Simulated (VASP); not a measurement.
# TiPdSe2 (P3m1) in VASP: single point with PBE

Aim: the single point of TiPdSe2 with PBE.

Program: VASP 6.6.1. These are calculated values, not measurements. Logs are shortened: lines on timing, memory, paths and dates and some standing lists are left out, and cuts for length are marked.

## 1. The cell of the first run

The structure is trigonal, space group P3m1 (No. 156). The conventional cell has a = 3.892 Å, b = 3.892 Å, c = 6.330 Å, α = 90.00°, β = 90.00°, γ = 120.00°. Ti (site symmetry 3m) has 6 Se at 2.59 to 2.69 Å and 3 Pd at 3.23 Å within 3.4 Å. Within 3.3 Å of Pd (site symmetry 3m) lie 4 Se at 2.47 to 2.53 Å and 3 Ti at 3.23 Å. Se (site symmetry 3m) has 3 Pd at 2.47 Å and 3 Ti at 2.59 Å within 3.3 Å. Se (site symmetry 3m) has 1 Pd at 2.53 Å and 3 Ti at 2.69 Å within 3.3 Å.

## 2. Single point, PBE, collinear spin

Input file INCAR:

```
  ALGO = Normal
  EDIFF = 1E-6
  ENCUT = 500
  GGA = PE
  GGA_COMPAT = False
  ISIF = 2
  ISMEAR = 0
  ISPIN = 2
  LASPH = True
  LCHARG = True
  LELF = True
  LMAXMIX = 4
  LORBIT = 11
  LREAL = False
  LVHAR = True
  LWAVE = False
  MAGMOM = 1 0 0 0
  NBANDS = 29
  NELM = 200
  PREC = Accurate
  SIGMA = 0.15
```

Input file KPOINTS:

```
k-points
0
Gamma
  4 4 2
```

Input file POSCAR:

```
TiPdSe2
1.0
    3.8915798438      0.0000000000      0.0000000000
   -1.9457899219      3.3702070055      0.0000000000
    0.0000000000      0.0000000000      6.3296603492
Ti Pd Se
1 1 2
Direct
    0.3333333333      0.6666666667      0.0158172234
    0.0000000000      0.0000000000      0.3821076620
    0.6666666667      0.3333333333      0.2198972763
    0.0000000000      0.0000000000      0.7821778384
```

Potentials or basis: VASP PAW PBE potentials, release 64 (Ti_sv, Pd, Se).

On the command line:

```sh
cat potpaw_PBE.64/Ti_sv/POTCAR potpaw_PBE.64/Pd/POTCAR potpaw_PBE.64/Se/POTCAR > POTCAR
mpirun -np 1 vasp_std > vasp.out
```

OUTCAR:

```text
EDIFF = 1E-6
   ENCUT = 500
   GGA = PE
   ISIF = 2
   ISMEAR = 0
   ISPIN = 2
   LASPH = True
   LORBIT = 11
   LREAL = False
   NELM = 200
   PREC = Accurate

 ion  position               nearest neighbor table
   1  0.333  0.667  0.016-   3 2.59   3 2.59   3 2.59   4 2.69   4 2.69   4 2.69
   2  0.000  0.000  0.382-   3 2.47   3 2.47   3 2.47   4 2.53
   3  0.667  0.333  0.220-   2 2.47   2 2.47   2 2.47   1 2.59   1 2.59   1 2.59
   4  0.000  0.000  0.782-   2 2.53   1 2.69   1 2.69   1 2.69

  LATTYP: Found a hexagonal cell.
 ALAT       =     3.8915798438
 C/A-ratio  =     1.6265014732

  Lattice vectors:

 A1 = (   3.8915798438,   0.0000000000,   0.0000000000)
 A2 = (  -1.9457899219,   3.3702070055,   0.0000000000)
 A3 = (   0.0000000000,   0.0000000000,   6.3296603492)

Analysis of symmetry for initial positions (statically):
=====================================================================
 Subroutine PRICEL returns:
 Original cell was already a primitive cell.

 Routine SETGRP: Setting up the symmetry group for a
 hexagonal supercell.

 Subroutine GETGRP returns: Found  6 space group operations
 (whereof  6 operations were pure point group operations)
 out of a pool of 24 trial point group operations.

The static configuration has the point symmetry C_3v.

Analysis of symmetry for dynamics (positions and initial velocities):
=====================================================================
 Subroutine PRICEL returns:
 Original cell was already a primitive cell.

 Routine SETGRP: Setting up the symmetry group for a
 hexagonal supercell.

 Subroutine GETGRP returns: Found  6 space group operations
 (whereof  6 operations were pure point group operations)
 out of a pool of 24 trial point group operations.

The dynamic configuration has the point symmetry C_3v.

Analysis of structural, dynamic, and magnetic symmetry:
=====================================================================
 Subroutine PRICEL returns:
 Original cell was already a primitive cell.

 Routine SETGRP: Setting up the symmetry group for a
 hexagonal supercell.

 Subroutine GETGRP returns: Found  6 space group operations
 (whereof  6 operations were pure point group operations)
 out of a pool of 24 trial point group operations.

The overall configuration has the point symmetry C_3v.

 Subroutine INISYM returns: Found  6 space group operations
 (whereof  6 operations are pure point group operations),
 and found     1 'primitive' translations

----------------------------------------------------------------------------------------

                                     Primitive cell

  volume of cell :      83.0162

  direct lattice vectors                    reciprocal lattice vectors
     3.891579844  0.000000000  0.000000000     0.256965048  0.148358839  0.000000000
    -1.945789922  3.370207006  0.000000000     0.000000000  0.296717679  0.000000000
     0.000000000  0.000000000  6.329660349     0.000000000  0.000000000  0.157986360

  length of vectors
     3.891579844  3.891579844  6.329660349     0.296717679  0.296717679  0.157986360

  position of ions in fractional coordinates (direct lattice)
     0.333333333  0.666666667  0.015817223
     0.000000000  0.000000000  0.382107662
     0.666666667  0.333333333  0.219897276
     0.000000000  0.000000000  0.782177838

  ion indices of the primitive-cell ions
   primitive index   ion index
                 1           1
                 2           2
                 3           3
                 4           4

----------------------------------------------------------------------------------------

 KPOINTS: k-points

Automatic generation of k-mesh.
 Grid dimensions read from file:
 generate k-points for:    4    4    2

 Generating k-lattice:

  Cartesian coordinates                     Fractional coordinates (reciprocal lattice)
     0.064241262  0.037089710  0.000000000     0.250000000  0.000000000  0.000000000
     0.000000000  0.074179420  0.000000000     0.000000000  0.250000000  0.000000000
     0.000000000  0.000000000  0.078993180     0.000000000  0.000000000  0.500000000

  Length of vectors
     0.074179420  0.074179420  0.078993180

  Shift w.r.t. Gamma in fractional coordinates (k-lattice)
     0.000000000  0.000000000  0.000000000

 Subroutine IBZKPT returns following result:
 ===========================================

 Found      8 irreducible k-points:

 Following reciprocal coordinates:
            Coordinates               Weight
  0.000000  0.000000  0.000000      1.000000
  0.250000  0.000000  0.000000      6.000000
  0.500000  0.000000  0.000000      3.000000
  0.250000  0.250000  0.000000      6.000000
  0.000000  0.000000  0.500000      1.000000
  0.250000  0.000000  0.500000      6.000000
  0.500000  0.000000  0.500000      3.000000
  0.250000  0.250000  0.500000      6.000000
   k-points           NKPTS =      8   k-points in BZ     NKDIM =      8   number of bands    NBANDS=     29
   number of dos      NEDOS =    301   number of ions     NIONS =      4
   total plane-waves  NPLWV =  37632
   dimension x,y,z NGX =    28 NGY =   28 NGZ =   48
   dimension x,y,z NGXF=    56 NGYF=   56 NGZF=   96
   ions per type =               1   1   2
   NGX,Y,Z   is equivalent  to a cutoff of  11.96, 11.96, 12.61 a.u.
   NGXF,Y,Z  is equivalent  to a cutoff of  23.92, 23.92, 25.21 a.u.
 SYSTEM =  unknown system
   PREC   = accura    normal or accurate (medium, high low for compatibility)
   ISTART =      0    job   : 0-new  1-cont  2-samecut
   ICHARG =      2    charge: 1-file 2-atom 10-const
   ISPIN  =      2    spin polarized calculation?
   LNONCOLLINEAR =      F non collinear calculations
   LSORBIT =      F    spin-orbit coupling
   LASPH  =      T    aspherical Exc in radial PAW
   ENCUT  =  500.0 eV  36.75 Ry    6.06 a.u.   7.10  7.10 11.54*2*pi/ulx,y,z
   NELM   =    200;   NELMIN=  2; NELMDL= -5     # of ELM steps
   EDIFF  = 0.1E-05   stopping-criterion for ELM
   LREAL  =      F    real-space projection
   EDIFFG = 0.1E-04   stopping-criterion for IOM
   NSW    =      0    number of steps for IOM
   IBRION =     -1    ionic relax: 0-MD 1-quasi-New 2-CG
   NFREE  =      0    steps in history (QN), initial steepest desc. (CG)
   ISIF   =      2    stress and relaxation
   ISYM   =      2    0-nonsym 1-usesym 2-fastsym
   POTIM  = 0.5000    time-step for ionic-motion
   TEBEG  =    0.0;   TEEND  =   0.0 temperature during run
   PSTRESS=    0.0 pullay stress
   NELECT =      34.0000    total number of electrons
   NUPDOWN=      -1.0000    fix difference up-down
   EMIN   =  10.00;   EMAX   =-10.00  energy-range for DOS
   EFERMI =   0.00;   METHOD = LEGACY
   ISMEAR =     0;   SIGMA  =   0.15  broadening in eV -4-tet -1-fermi 0-gaus
   EFERMI_NEDOS =   21; number of points for ismear=-14 and -15
   IALGO  =     38    algorithm
   IMIX   =      4    mixing-type and parameters
     AMIX     =   0.40;   BMIX     =  1.00
     AMIX_MAG =   1.60;   BMIX_MAG =  1.00
  volume/ion in A,a.u.               =      20.75       140.06
  Fermi-wavevector in a.u.,A,eV,Ry     =   1.215757  2.297448 20.110301  1.478065
  Thomas-Fermi vector in A             =   2.351134
   LORBIT       =     11    0 simple, 1 ext, 2 COOP (PROOUT), +10 PAW based schemes
   GGA     = PE    functional components
   LHFCALC =     F    Hartree Fock is set to
   AEXX    =    0.0000 exact exchange contribution
   IVDW    =     0    specifies the selected vdW correction
   LEPSILON=     F    determine dielectric tensor
   LRPA    =     F    only Hartree local field effects (RPA)
 spin polarized calculation
 Gauss-broadening in eV      SIGMA  =   0.15
  energy-cutoff  :      500.00
  volume of cell :       83.02
 maximum number of plane-waves:      2118
   NGX = 15   NGY = 15   NGZ = 23

 number of electron      33.9999997 magnetization      -0.0011380

 number of electron      33.9999997 magnetization       0.0002048

 Free energy of the ion-electron system (eV)
  ---------------------------------------------------
  ext. energy  EPLUGINS =         0.00000000
  ---------------------------------------------------
  free energy    TOTEN  =       -22.71245787 eV

  energy without entropy =      -22.69749704  energy(sigma->0) =      -22.70497745

 E-fermi :   6.0586     XC(G=0): -10.3212

 val. band max:        6.0126006856   @ k =   0.0000   0.0000   0.0000
 cond. band min:       6.1267562969   @ k =   0.0000   0.0000   0.5000
 fundamental gap:      0.1141556112
 Fermi energy:         6.0585626515

 spin component 1

 k-point     1 :       0.0000    0.0000    0.0000
  band No.  band energies     occupation
      1     -52.0836      1.00000
      2     -28.3260      1.00000
      3     -28.3213      1.00000
      4     -28.3213      1.00000
      5      -8.9318      1.00000
      6      -7.0377      1.00000
[... 21 lines left out ...]
     28      16.0039      0.00000
     29      16.0039      0.00000

 k-point     2 :       0.2500    0.0000    0.0000
  band No.  band energies     occupation
      1     -52.0826      1.00000
      2     -28.3386      1.00000
      3     -28.3252      1.00000
      4     -28.3225      1.00000
      5      -8.6049      1.00000
      6      -6.9238      1.00000
[... 21 lines left out ...]
     28      14.3910      0.00000
     29      15.3627      0.00000

 k-point     3 :       0.5000    0.0000    0.0000
  band No.  band energies     occupation
      1     -52.0816      1.00000
      2     -28.3555      1.00000
      3     -28.3290      1.00000
      4     -28.3192      1.00000
      5      -8.2518      1.00000
      6      -6.7781      1.00000
[... 125 lines left out ...]
      4     -28.3192      1.00000
      5      -8.2488      1.00000
      6      -6.7489      1.00000
[... 21 lines left out ...]
     28      15.3601      0.00000
     29      16.1204      0.00000

 k-point     8 :       0.2500    0.2500    0.5000
  band No.  band energies     occupation
      1     -52.0816      1.00000
      2     -28.3490      1.00000
      3     -28.3356      1.00000
      4     -28.3192      1.00000
      5      -8.2555      1.00000
      6      -6.7494      1.00000
[... 21 lines left out ...]
     28      14.6039      0.00000
     29      14.6620      0.00000
 Fermi energy:         6.0585626515

 spin component 2

 k-point     1 :       0.0000    0.0000    0.0000
  band No.  band energies     occupation
      1     -52.0834      1.00000
      2     -28.3258      1.00000
      3     -28.3211      1.00000
      4     -28.3211      1.00000
      5      -8.9318      1.00000
      6      -7.0377      1.00000
[... 21 lines left out ...]
     28      16.0040      0.00000
     29      16.0040      0.00000

 k-point     2 :       0.2500    0.0000    0.0000
  band No.  band energies     occupation
      1     -52.0824      1.00000
      2     -28.3384      1.00000
      3     -28.3250      1.00000
      4     -28.3223      1.00000
      5      -8.6049      1.00000
      6      -6.9238      1.00000
[... 21 lines left out ...]
     28      14.3911      0.00000
     29      15.3628      0.00000

 k-point     3 :       0.5000    0.0000    0.0000
  band No.  band energies     occupation
      1     -52.0814      1.00000
      2     -28.3554      1.00000
      3     -28.3288      1.00000
      4     -28.3190      1.00000
      5      -8.2518      1.00000
      6      -6.7781      1.00000
[... 126 lines left out ...]
      5      -8.2488      1.00000
      6      -6.7489      1.00000
[... 21 lines left out ...]
     28      15.3602      0.00000
     29      16.1203      0.00000

 k-point     8 :       0.2500    0.2500    0.5000
  band No.  band energies     occupation
      1     -52.0814      1.00000
      2     -28.3488      1.00000
      3     -28.3354      1.00000
      4     -28.3190      1.00000
      5      -8.2555      1.00000
      6      -6.7494      1.00000
[... 21 lines left out ...]
     28      14.6040      0.00000
     29      14.6620      0.00000

------------------------ aborting loop because EDIFF is reached ----------------------------------------

  FORCE on cell =-STRESS in cart. coord.  units (eV):
  Direction    XX          YY          ZZ          XY          YZ          ZX
  --------------------------------------------------------------------------------------
  -------------------------------------------------------------------------------------
  Total        0.1202606      0.1202606     -0.0887463     -0.0000000     -0.0000000      0.0000000
  in kB        2.3209774      2.3209774     -1.7127652     -0.0000000     -0.0000000      0.0000000
  external PRESSURE =       0.9763965 kB  Pullay stress =       0.0000000 kB

 VOLUME and BASIS-vectors are now :
 -----------------------------------------------------------------------------
  energy-cutoff  :      500.00
  volume of cell :       83.02
      direct lattice vectors                 reciprocal lattice vectors
     3.891579844  0.000000000  0.000000000     0.256965048  0.148358839  0.000000000
    -1.945789922  3.370207006  0.000000000     0.000000000  0.296717679  0.000000000
     0.000000000  0.000000000  6.329660349     0.000000000  0.000000000  0.157986360

 POSITION                                       TOTAL-FORCE (eV/Angst)
 -----------------------------------------------------------------------------------
     -0.00000      2.24680      0.10012         0.000000      0.000000     -0.026921
      0.00000      0.00000      2.41861         0.000000      0.000000      0.034266
      1.94579      1.12340      1.39188        -0.000000      0.000000      0.023655
      0.00000      0.00000      4.95092        -0.000000     -0.000000     -0.030999
 -----------------------------------------------------------------------------------
    total drift:                               -0.000000      0.000000     -0.000347

  FREE ENERGIE OF THE ION-ELECTRON SYSTEM (eV)
  ---------------------------------------------------
  free  energy   TOTEN  =       -22.7124578691 eV

  energy  without entropy=      -22.6974970385  energy(sigma->0) =      -22.70497745

 total charge

# of ion       s       p       d       tot
------------------------------------------
    1        2.151   6.102   1.847  10.100
    2        0.391   0.445   8.676   9.512
    3        1.434   2.386   0.108   3.927
    4        1.446   2.355   0.038   3.838
--------------------------------------------------
tot          5.422  11.287  10.669  27.379

 magnetization (x)

# of ion       s       p       d       tot
------------------------------------------
    1        0.000   0.000   0.000   0.000
    2       -0.000  -0.000  -0.000  -0.000
    3       -0.000  -0.000   0.000  -0.000
    4       -0.000  -0.000   0.000  -0.000
--------------------------------------------------
tot         -0.000  -0.000   0.000   0.000
```

It took 72 s on 1 thread of Intel Xeon (Emerald Rapids), shared host; peak memory 0.22 GiB.

What came out:

| Property | Result |
| --- | --- |
| Free energy | -22.7125 eV |
| Pressure | 0.1 GPa |
| Largest force | 0.034 eV/Å |
| Band gap on the k mesh | 0.11 eV (least direct gap 0.22 eV) |
| Net moment | 0.00 μB per cell |
| Valence electrons inside the program's atomic spheres | Ti 10.10; Pd 9.51; Se 3.93, 3.84 |

Forces in eV/Å, atoms in the order of the input:
```
Ti   0.000  0.000 -0.027
Pd   0.000  0.000  0.034
Se   0.000  0.000  0.024
Se   0.000  0.000 -0.031
```

Levels at points of the mesh, in eV from the valence-band top:
Spin up:
```csv
k point,band 13,band 14,band 15,band 16,band 17,band 18,band 19,band 20,band 21,band 22
"(0.00, 0.00, 0.00)",-2.46,-2.46,-0.07,0.00,0.00,0.22,0.22,0.34,1.93,2.59
"(0.50, 0.00, 0.00)",-2.69,-2.22,-2.06,-1.97,-1.38,0.45,0.51,0.62,2.07,2.71
"(0.00, 0.00, 0.50)",-2.03,-2.03,-1.34,-0.47,-0.47,0.11,0.11,0.78,3.09,3.09
"(0.50, 0.00, 0.50)",-2.59,-2.50,-1.92,-0.90,-0.84,0.30,0.50,0.56,2.11,2.16
```
Spin down:
| k point | band 15 | band 16 | band 17 | band 18 | band 19 | band 20 |
| --- | --- | --- | --- | --- | --- | --- |
| (0.00, 0.00, 0.00) | -0.07 | 0.00 | 0.00 | 0.22 | 0.22 | 0.34 |
| (0.50, 0.00, 0.00) | -2.06 | -1.97 | -1.38 | 0.46 | 0.51 | 0.62 |
| (0.00, 0.00, 0.50) | -1.34 | -0.47 | -0.47 | 0.11 | 0.11 | 0.78 |
| (0.50, 0.00, 0.50) | -1.92 | -0.90 | -0.84 | 0.30 | 0.50 | 0.56 |

Caveat: the k points lie up to 0.50 Å⁻¹ apart. A k mesh can miss the band edges.
